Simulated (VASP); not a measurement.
# Hf3N2 (R-3m) in VASP: a series of runs

Runs on Hf3N2. Level: LDA. Tasks: relaxation of cell and atoms, single point.

All numbers are computed with VASP 6.6.1; they aren't measurements. Logs are shortened: lines on timing, memory, paths and dates and some standing lists are left out, and cuts for length are marked.

## Step 1: The cell of the first run

It takes space group R-3m (No. 166, trigonal). The conventional cell has a = 3.169 Å, b = 3.169 Å, c = 22.928 Å, α = 90.00°, β = 90.00°, γ = 120.00°. Within 3.2 Å of Hf (site symmetry 3m) lie 3 N at 2.24 Å and 12 Hf at 3.09 to 3.17 Å. Within 3.0 Å of Hf (site symmetry -3m) lie 6 N at 2.23 Å. Within 3.0 Å of N (site symmetry 3m) lie 6 Hf at 2.23 to 2.24 Å.

## Step 2: Relaxation of cell and atoms, LDA

File INCAR:

```
ALGO = Normal
EDIFF = 1E-6
EDIFFG = -0.001
ENCUT = 600
GGA = CA
IBRION = 2
ISIF = 3
ISMEAR = -1
LASPH = T
LCHARG = F
LREAL = F
LWAVE = F
NELM = 60
NSW = 80
PREC = Accurate
SIGMA = 0.15
```

File KPOINTS:

```
k-points
0
Gamma
  12 12 12
```

File POSCAR:

```
Hf3N2
1.0
    1.5843026998      0.9146975902      7.6427574591
   -1.5843026998      0.9146975902      7.6427574591
    0.0000000000     -1.8293951804      7.6427574591
Hf N
3 2
Direct
    0.7789093042      0.7789093042      0.7789093042
    0.2210906958      0.2210906958      0.2210906958
    0.0000000000      0.0000000000      0.0000000000
    0.6109392821      0.6109392821      0.6109392821
    0.3890607179      0.3890607179      0.3890607179
```

Potentials or basis: VASP PAW LDA potentials, release 64 (Hf_pv, N).

Run with:

```
cat potpaw_LDA.64/Hf_pv/POTCAR potpaw_LDA.64/N/POTCAR > POTCAR
mpirun -np 1 vasp_std > vasp.out
```

OUTCAR:

```text
EDIFF = 1E-6
   EDIFFG = -0.001
   ENCUT = 600
   GGA = CA
   IBRION = 2
   ISIF = 3
   ISMEAR = -1
   LASPH = T
   LREAL = F
   NELM = 60
   NSW = 80
   PREC = Accurate

 ion  position               nearest neighbor table
   1  0.779  0.779  0.779-   5 2.24   5 2.24   5 2.24   2 3.09   2 3.09   2 3.09   3 3.16   3 3.16
                             3 3.16
   2  0.221  0.221  0.221-   4 2.24   4 2.24   4 2.24   1 3.09   1 3.09   1 3.09   3 3.16   3 3.16
                             3 3.16
   3  0.000  0.000  0.000-   4 2.23   5 2.23   4 2.23   4 2.23   5 2.23   5 2.23   2 3.16   1 3.16
                             2 3.16   1 3.16   2 3.16   1 3.16
   4  0.611  0.611  0.611-   3 2.23   3 2.23   3 2.23   2 2.24   2 2.24   2 2.24
   5  0.389  0.389  0.389-   3 2.23   3 2.23   3 2.23   1 2.24   1 2.24   1 2.24

  LATTYP: Found a trigonal (rhomboedric) cell.
 ALAT       =     7.8586530846
 COS(alpha) =     0.9187150608

  Lattice vectors:

 A1 = (   1.5843026998,   0.9146975902,   7.6427574591)
 A2 = (  -1.5843026998,   0.9146975902,   7.6427574591)
 A3 = (   0.0000000000,  -1.8293951804,   7.6427574591)

Analysis of symmetry for initial positions (statically):
=====================================================================
 Subroutine PRICEL returns:
 Original cell was already a primitive cell.

 Routine SETGRP: Setting up the symmetry group for a
 trigonal (rhombohedral) supercell.

 Subroutine GETGRP returns: Found 12 space group operations
 (whereof 12 operations were pure point group operations)
 out of a pool of 12 trial point group operations.

The static configuration has the point symmetry D_3d.

Analysis of symmetry for dynamics (positions and initial velocities):
=====================================================================
 Subroutine PRICEL returns:
 Original cell was already a primitive cell.

 Routine SETGRP: Setting up the symmetry group for a
 trigonal (rhombohedral) supercell.

 Subroutine GETGRP returns: Found 12 space group operations
 (whereof 12 operations were pure point group operations)
 out of a pool of 12 trial point group operations.

The dynamic configuration has the point symmetry D_3d.

 Subroutine INISYM returns: Found 12 space group operations
 (whereof 12 operations are pure point group operations),
 and found     1 'primitive' translations

----------------------------------------------------------------------------------------

                                     Primitive cell

  volume of cell :      66.4534

  direct lattice vectors                    reciprocal lattice vectors
     1.584302700  0.914697590  7.642757459     0.315596256  0.182209583  0.043614276
    -1.584302700  0.914697590  7.642757459    -0.315596256  0.182209583  0.043614276
     0.000000000 -1.829395180  7.642757459     0.000000000 -0.364419166  0.043614276

  length of vectors
     7.858653085  7.858653085  7.858653085     0.367019800  0.367019800  0.367019800

  position of ions in fractional coordinates (direct lattice)
     0.778909304  0.778909304  0.778909304
     0.221090696  0.221090696  0.221090696
     0.000000000  0.000000000  0.000000000
     0.610939282  0.610939282  0.610939282
     0.389060718  0.389060718  0.389060718

  ion indices of the primitive-cell ions
   primitive index   ion index
                 1           1
                 2           2
                 3           3
                 4           4
                 5           5

----------------------------------------------------------------------------------------

 KPOINTS: k-points

Automatic generation of k-mesh.
 Grid dimensions read from file:
 generate k-points for:   12   12   12

 Generating k-lattice:

  Cartesian coordinates                     Fractional coordinates (reciprocal lattice)
     0.026299688  0.015184132  0.003634523     0.083333333  0.000000000  0.000000000
    -0.026299688  0.015184132  0.003634523     0.000000000  0.083333333  0.000000000
     0.000000000 -0.030368264  0.003634523     0.000000000  0.000000000  0.083333333

  Length of vectors
     0.030584983  0.030584983  0.030584983

  Shift w.r.t. Gamma in fractional coordinates (k-lattice)
     0.000000000  0.000000000  0.000000000

 Subroutine IBZKPT returns following result:
 ===========================================

 Found    189 irreducible k-points:

 Following reciprocal coordinates:
            Coordinates               Weight
  0.000000  0.000000  0.000000      1.000000
  0.083333 -0.000000  0.000000      6.000000
  0.166667  0.000000  0.000000      6.000000
  0.250000 -0.000000  0.000000      6.000000
  0.333333 -0.000000 -0.000000      6.000000
  0.416667 -0.000000  0.000000      6.000000
[... 16 lines left out ...]
  0.500000  0.166667  0.000000     12.000000
 -0.416667  0.166667 -0.000000     12.000000
 [... further k-points ...]
   k-points           NKPTS =    189   k-points in BZ     NKDIM =    189   number of bands    NBANDS=     24
   number of dos      NEDOS =    301   number of ions     NIONS =      5
   total plane-waves  NPLWV = 262144
   dimension x,y,z NGX =    64 NGY =   64 NGZ =   64
   dimension x,y,z NGXF=   128 NGYF=  128 NGZF=  128
   ions per type =               3   2
   NGX,Y,Z   is equivalent  to a cutoff of  13.54, 13.54, 13.54 a.u.
   NGXF,Y,Z  is equivalent  to a cutoff of  27.08, 27.08, 27.08 a.u.
 SYSTEM =  unknown system
   PREC   = accura    normal or accurate (medium, high low for compatibility)
   ISTART =      0    job   : 0-new  1-cont  2-samecut
   ICHARG =      2    charge: 1-file 2-atom 10-const
   ISPIN  =      1    spin polarized calculation?
   LNONCOLLINEAR =      F non collinear calculations
   LSORBIT =      F    spin-orbit coupling
   LASPH  =      T    aspherical Exc in radial PAW
   ENCUT  =  600.0 eV  44.10 Ry    6.64 a.u.  15.70 15.70 15.70*2*pi/ulx,y,z
   NELM   =     60;   NELMIN=  2; NELMDL= -5     # of ELM steps
   EDIFF  = 0.1E-05   stopping-criterion for ELM
   LREAL  =      F    real-space projection
   EDIFFG = -.1E-02   stopping-criterion for IOM
   NSW    =     80    number of steps for IOM
   IBRION =      2    ionic relax: 0-MD 1-quasi-New 2-CG
   NFREE  =      1    steps in history (QN), initial steepest desc. (CG)
   ISIF   =      3    stress and relaxation
   ISYM   =      2    0-nonsym 1-usesym 2-fastsym
   POTIM  = 0.5000    time-step for ionic-motion
   TEBEG  =    0.0;   TEEND  =   0.0 temperature during run
   PSTRESS=    0.0 pullay stress
   NELECT =      40.0000    total number of electrons
   NUPDOWN=      -1.0000    fix difference up-down
   EMIN   =  10.00;   EMAX   =-10.00  energy-range for DOS
   EFERMI =   0.00;   METHOD = LEGACY
   ISMEAR =    -1;   SIGMA  =   0.15  broadening in eV -4-tet -1-fermi 0-gaus
   EFERMI_NEDOS =   21; number of points for ismear=-14 and -15
   IALGO  =     38    algorithm
   IMIX   =      4    mixing-type and parameters
     AMIX     =   0.40;   BMIX     =  1.00
     AMIX_MAG =   1.60;   BMIX_MAG =  1.00
  volume/ion in A,a.u.               =      13.29        89.69
  Fermi-wavevector in a.u.,A,eV,Ry     =   1.382258  2.612089 25.995802  1.910638
  Thomas-Fermi vector in A             =   2.506966
   LORBIT       =      0    0 simple, 1 ext, 2 COOP (PROOUT), +10 PAW based schemes
   GGA     = CA    functional components
   LHFCALC =     F    Hartree Fock is set to
   AEXX    =    0.0000 exact exchange contribution
   IVDW    =     0    specifies the selected vdW correction
   LEPSILON=     F    determine dielectric tensor
   LRPA    =     F    only Hartree local field effects (RPA)
 conjugate gradient relaxation of ions
 non-spin polarized calculation
  energy-cutoff  :      600.00
  volume of cell :       66.45
 maximum number of plane-waves:      2237
   NGX = 31   NGY = 31   NGZ = 31

--------------------------------------- Ionic step        1  -------------------------------------------

 number of electron      40.0000000 magnetization

 Free energy of the ion-electron system (eV)
  ---------------------------------------------------
  ext. energy  EPLUGINS =         0.00000000
  ---------------------------------------------------
  free energy    TOTEN  =       -58.76424846 eV

  energy without entropy =      -58.61804848  energy(sigma->0) =      -58.69114847

------------------------ aborting loop because EDIFF is reached ----------------------------------------

  FORCE on cell =-STRESS in cart. coord.  units (eV):
  Direction    XX          YY          ZZ          XY          YZ          ZX
  --------------------------------------------------------------------------------------
  -------------------------------------------------------------------------------------
  Total       -0.3434238     -0.3434238     -0.1503589      0.0000000      0.0000000      0.0000000
  in kB       -8.2798774     -8.2798774     -3.6251225      0.0000000      0.0000000      0.0000000
  external PRESSURE =      -6.7282924 kB  Pullay stress =       0.0000000 kB
[... 98 lines left out ...]
  FREE ENERGIE OF THE ION-ELECTRON SYSTEM (eV)
  ---------------------------------------------------
  free  energy   TOTEN  =       -58.7656320865 eV

  energy  without entropy=      -58.6177641852  energy(sigma->0) =      -58.69169814

[... ionic steps 4 to 21 ...]

--------------------------------------- Ionic step       22  -------------------------------------------

 number of electron      40.0000000 magnetization

------------------------ aborting loop because EDIFF is reached ----------------------------------------

  FORCE on cell =-STRESS in cart. coord.  units (eV):
  Direction    XX          YY          ZZ          XY          YZ          ZX
  --------------------------------------------------------------------------------------
  -------------------------------------------------------------------------------------
  Total       -0.0258557     -0.0258557     -0.0250705      0.0000000      0.0000000      0.0000000
  in kB       -0.6243487     -0.6243487     -0.6053878      0.0000000      0.0000000      0.0000000
  external PRESSURE =      -0.6180284 kB  Pullay stress =       0.0000000 kB
[... 63 lines left out ...]
  energy  without entropy=      -58.6165469728  energy(sigma->0) =      -58.69140859

--------------------------------------- Ionic step       24  -------------------------------------------

 number of electron      40.0000000 magnetization

 Free energy of the ion-electron system (eV)
  ---------------------------------------------------
  ext. energy  EPLUGINS =         0.00000000
  ---------------------------------------------------
  free energy    TOTEN  =       -58.76627036 eV

  energy without entropy =      -58.61654697  energy(sigma->0) =      -58.69140866

 E-fermi :   6.8712     XC(G=0): -12.6544

 val. band max:        6.8673359161   @ k =  -0.2500   0.3333   0.2500
 cond. band min:       6.8749750597   @ k =   0.5000   0.5000   0.4167
 fundamental gap:      0.0076391435
 Fermi energy:         6.8712341764

 k-point     1 :       0.0000    0.0000    0.0000
  band No.  band energies     occupation
      1     -24.4213      2.00000
      2     -23.8013      2.00000
      3     -23.8013      2.00000
      4     -23.6767      2.00000
      5     -23.0621      2.00000
      6     -23.0030      2.00000
[... 637 lines left out ...]
     23      10.1218      0.00000
     24      10.5760      0.00000

 [... further k-points ...]

------------------------ aborting loop because EDIFF is reached ----------------------------------------

  FORCE on cell =-STRESS in cart. coord.  units (eV):
  Direction    XX          YY          ZZ          XY          YZ          ZX
  --------------------------------------------------------------------------------------
  -------------------------------------------------------------------------------------
  Total       -0.0035382     -0.0035382     -0.0039012      0.0000000     -0.0000000      0.0000000
  in kB       -0.0854489     -0.0854489     -0.0942172      0.0000000     -0.0000000      0.0000000
  external PRESSURE =      -0.0883717 kB  Pullay stress =       0.0000000 kB
[... 20 lines left out ...]
  FREE ENERGIE OF THE ION-ELECTRON SYSTEM (eV)
  ---------------------------------------------------
  free  energy   TOTEN  =       -58.7662703561 eV

  energy  without entropy=      -58.6165469666  energy(sigma->0) =      -58.69140866

 reached required accuracy - stopping structural energy minimisation
```

It took 1.9 h on 1 thread of Intel Xeon Platinum 8488C (Sapphire Rapids), shared host; peak memory 0.66 GiB.

Results:

* Free energy: -58.7663 eV
* Relaxed volume: 13.27 Å³/atom
* Relaxed cell: a = 7.860 Å, b = 7.860 Å, c = 7.860 Å, α = 23.24°, β = 23.24°, γ = 23.24°
* Space group after relaxing (to 0.1 Å): R-3m (No. 166)
* Energy gained by relaxing: 0.4 meV/atom
* Ionic steps: 24
* Pressure after relaxing: 0.0 GPa
* Band gap on the k mesh: zero (bands 20 and 21 overlap by 0.98 eV)

The path:
| step | energy change (eV) | largest force (eV/Å) | pressure (GPa) | volume (Å³) |
| --- | --- | --- | --- | --- |
| 1 | 0.0000 | 0.1772 | -0.67 | 66.45 |
| 2 | 0.0001 | 0.0224 | 1.57 | 65.92 |
| 3 | -0.0014 | 0.0793 | 0.43 | 66.19 |
| 4 | -0.0020 | 0.0139 | -0.08 | 66.36 |
| 5 | -0.0020 | 0.0115 | -0.01 | 66.34 |
| 6 | -0.0020 | 0.0041 | 0.01 | 66.34 |
| 7 | -0.0020 | 0.0026 | 0.02 | 66.34 |
| 8 | -0.0020 | 0.0025 | 0.02 | 66.34 |
| 9 | -0.0020 | 0.0022 | 0.01 | 66.34 |
| 10 | -0.0020 | 0.0027 | 0.01 | 66.34 |
| 11 | -0.0020 | 0.0014 | -0.01 | 66.35 |
| 12 | -0.0020 | 0.0018 | -0.03 | 66.35 |
| 13 | -0.0020 | 0.0021 | -0.02 | 66.34 |
| 14 | -0.0020 | 0.0023 | -0.01 | 66.34 |
| 15 | -0.0020 | 0.0005 | -0.01 | 66.34 |
| 16 | -0.0020 | 0.0026 | 0.03 | 66.33 |
| 17 | -0.0020 | 0.0003 | 0.06 | 66.34 |
| 18 | -0.0020 | 0.0004 | 0.04 | 66.34 |
| 19 | -0.0020 | 0.0005 | 0.02 | 66.34 |
| 20 | -0.0020 | 0.0011 | 0.01 | 66.35 |
| 21 | -0.0020 | 0.0020 | -0.03 | 66.36 |
| 22 | -0.0020 | 0.0010 | -0.06 | 66.35 |
| 23 | -0.0020 | 0.0008 | -0.04 | 66.35 |
| 24 | -0.0020 | 0.0002 | -0.01 | 66.34 |

Final structure:
```
CELL_PARAMETERS angstrom
1.58282 0.91384 7.64419
-1.58282 0.91384 7.64419
0.00000 -1.82768 7.64419
ATOMIC_POSITIONS crystal
Hf 0.77849 0.77849 0.77849
Hf 0.22151 0.22151 0.22151
Hf 0.00000 0.00000 0.00000
N 0.61093 0.61093 0.61093
N 0.38907 0.38907 0.38907
```

Caveat: spin-orbit coupling is left out, which moves the levels of the heavy elements.

## Step 3: Single point, LDA

File INCAR:

```
SYSTEM = Hf3N2
ALGO = Normal
EDIFF = 1E-7
ENCUT = 520
GGA = CA
ISIF = 2
ISMEAR = 0
LASPH = .True.
LCHARG = .False.
LREAL = .False.
LWAVE = .False.
NBANDS = 28
NELM = 60
PREC = Accurate
SIGMA = 0.1
```

File KPOINTS:

```
k-points
0
Gamma
  12 12 12
  0 0 0
```

File POSCAR:

```
Hf3N2
1.0
    1.5843027002      0.9146975904      7.6427574628
   -1.5843027002      0.9146975904      7.6427574628
    0.0000000000     -1.8293951808      7.6427574628
Hf N
3 2
Direct
    0.7789093042      0.7789093042      0.7789093042
    0.2210906958      0.2210906958      0.2210906958
    0.0000000000      0.0000000000      0.0000000000
    0.6109392820      0.6109392820      0.6109392820
    0.3890607180      0.3890607180      0.3890607180
```

Potentials or basis: VASP PAW LDA potentials, release 64 (Hf_pv, N).

Run with:

```
cat potpaw_LDA.64/Hf_pv/POTCAR potpaw_LDA.64/N/POTCAR > POTCAR
mpirun -np 1 vasp_std > vasp.out
```

Run time: 22 min. Hardware: 1 thread of AMD EPYC 9R45 (Zen 5), shared host; peak memory 0.51 GiB.

Results (log left out):

```yaml
Free_energy: -58.6976 eV
Pressure: -0.5 GPa
Largest_force: 0.083 eV/Å
Band_gap_on_the_k_mesh: zero (bands 20 and 21 overlap by 0.94 eV)
```

Forces on the atoms (eV/Å):
```
Hf   0.000  0.000 -0.083
Hf   0.000  0.000  0.083
Hf   0.000  0.000  0.000
N    0.000  0.000  0.018
N    0.000  0.000 -0.018
```

Stress tensor (GPa, compression positive):
```
-0.62  0.00  0.00
 0.00 -0.62  0.00
 0.00  0.00 -0.37
```

Levels at points of the mesh, in eV from the Fermi level:
```tsv
k point	band 16	band 17	band 18	band 19	band 20	band 21	band 22	band 23	band 24	band 25
(0.00, 0.00, 0.00)	-3.72	-3.72	-2.85	0.44	0.51	0.73	0.73	1.90	1.90	2.16
(0.50, 0.00, 0.00)	-4.76	-3.99	-2.54	-0.89	-0.40	-0.26	2.91	3.44	4.36	4.63
(0.50, 0.50, 0.00)	-4.70	-4.11	-3.11	-0.79	-0.11	0.59	1.98	3.37	4.24	4.51
(0.50, 0.50, 0.50)	-3.82	-3.82	-1.62	-0.86	0.41	0.41	1.58	1.66	2.86	2.86
```

Caveat: spin-orbit coupling is left out, which moves the levels of the heavy elements.

## Step 4: Single point, LDA

File INCAR:

```
SYSTEM = Hf3N2
PREC = Accurate ; ENCUT = 520
EDIFF = 1E-6 ; ISMEAR = -1
SIGMA = 0.15 ; LREAL = .False.
LASPH = .True. ; NELM = 80
ALGO = Normal ; ISIF = 2
LWAVE = .False. ; LCHARG = .False.
NBANDS = 28
```

File KPOINTS:

```
regular mesh
0
Gamma
  12 12 12
  0 0 0
```

File POSCAR:

```
Hf3N2
1.0
    1.5842071534      0.9146424265      7.6448489987
   -1.5842071534      0.9146424265      7.6448489987
    0.0000000000     -1.8292848530      7.6448489987
Hf N
3 2
Direct
    0.7786769770      0.7786769770      0.7786769770
    0.2213230230      0.2213230230      0.2213230230
    0.0000000000      0.0000000000      0.0000000000
    0.6108632738      0.6108632738      0.6108632738
    0.3891367262      0.3891367262      0.3891367262
```

Run with:

```
cat potpaw_LDA.64/Hf_pv/POTCAR potpaw_LDA.64/N/POTCAR > POTCAR
mpirun -np 1 vasp_std > vasp.out
```

It took 22 min on 1 thread of AMD EPYC 9R45 (Zen 5), shared host; peak memory 0.51 GiB.

The run converged. Its results:

| Property | Result |
| --- | --- |
| Free energy | -58.7645 eV |
| Pressure | -0.5 GPa |
| Largest force | 0.084 eV/Å |
| Band gap on the k mesh | zero (bands 20 and 21 overlap by 0.98 eV) |

Forces in eV/Å, atoms in the order of the input:
```
Hf   0.000  0.000 -0.084
Hf   0.000  0.000  0.084
Hf   0.000  0.000  0.000
N    0.000  0.000  0.017
N    0.000  0.000 -0.017
```

Stress tensor (GPa, compression positive):
```
-0.63  0.00  0.00
 0.00 -0.63  0.00
 0.00  0.00 -0.38
```

Levels at points of the mesh, in eV from the Fermi level:
```csv
k point,band 16,band 17,band 18,band 19,band 20,band 21,band 22,band 23,band 24,band 25
"(0.00, 0.00, 0.00)",-3.77,-3.77,-2.90,0.43,0.47,0.69,0.69,1.87,1.87,2.13
"(0.50, 0.00, 0.00)",-4.80,-4.03,-2.59,-0.93,-0.44,-0.32,2.89,3.41,4.33,4.60
"(0.50, 0.50, 0.00)",-4.74,-4.16,-3.14,-0.85,-0.17,0.55,1.96,3.34,4.22,4.49
"(0.50, 0.50, 0.50)",-3.87,-3.87,-1.70,-0.88,0.38,0.38,1.54,1.64,2.83,2.83
```

Caveat: spin-orbit coupling is left out, which moves the levels of the heavy elements.

## Step 5: Summary

```csv
task,cell,cutoff (eV),smearing,gap on the mesh (eV),pressure (GPa),largest force (eV/Å)
relaxation of cell and atoms,"relaxed from a = 7.859 Å, angles 23.3°, 5 atoms, atomic positions A",600,fermi-dirac 0.15 eV,none,0.0,-
single point,"a = 7.859 Å, angles 23.3°, 5 atoms, atomic positions A",520,gaussian 0.1 eV,none,-0.5,0.08
single point,"a = 7.861 Å, angles 23.3°, 5 atoms, atomic positions B",520,fermi-dirac 0.15 eV,none,-0.5,0.08
```

Alike in all rows: level LDA; potentials or basis VASP PAW LDA potentials, release 64 (Hf_pv, N); no spin polarisation; k mesh 12 × 12 × 12.

Caveats: spin-orbit coupling is left out, which moves the levels of the heavy elements.

Absolute energies hang on the potentials; compare differences alone.
